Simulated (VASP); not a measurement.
A run of VASP 6.6.1:

INCAR

```
PREC = Accurate
ENCUT = 1340
EDIFF = 1E-6
ISMEAR = -1
SIGMA = 0.05
LREAL = F
LASPH = T
NELM = 200
ALGO = Normal
ISIF = 2
LWAVE = F
LCHARG = F
ISPIN = 2
MAGMOM = 2 0
LORBIT = 11
LMAXMIX = 4
NBANDS = 22
GGA_COMPAT = F
```

Contents of KPOINTS:

```
regular mesh
0
Gamma
  11 11 11
```

File POSCAR:

```
CoO
1.0
    0.0000000000      2.0389512353      2.0389512353
    2.0389512353      0.0000000000      2.0389512353
    2.0389512353      2.0389512353      0.0000000000
Co O
1 1
Direct
    0.0000000000      0.0000000000      0.0000000000
    0.5000000000      0.5000000000      0.5000000000
```

Potentials or basis: VASP PAW LDA potentials, release 64 (Co_sv, O_h).

The run is started by

```sh
$ cat potpaw_LDA.64/Co_sv/POTCAR potpaw_LDA.64/O_h/POTCAR > POTCAR
$ mpirun -np 1 vasp_std > vasp.out
```

Hardware: 1 thread of AMD EPYC 7R43 64-Core Processor (Zen 3), with other jobs on the host.

Problem. Estimate the wall time of this run.

Solution. Run time: 3.8 min on 1 thread of AMD EPYC 7R43 64-Core Processor (Zen 3), on a shared host, peak memory 0.23 GiB. Counts: scf iterations 14, k points 56.
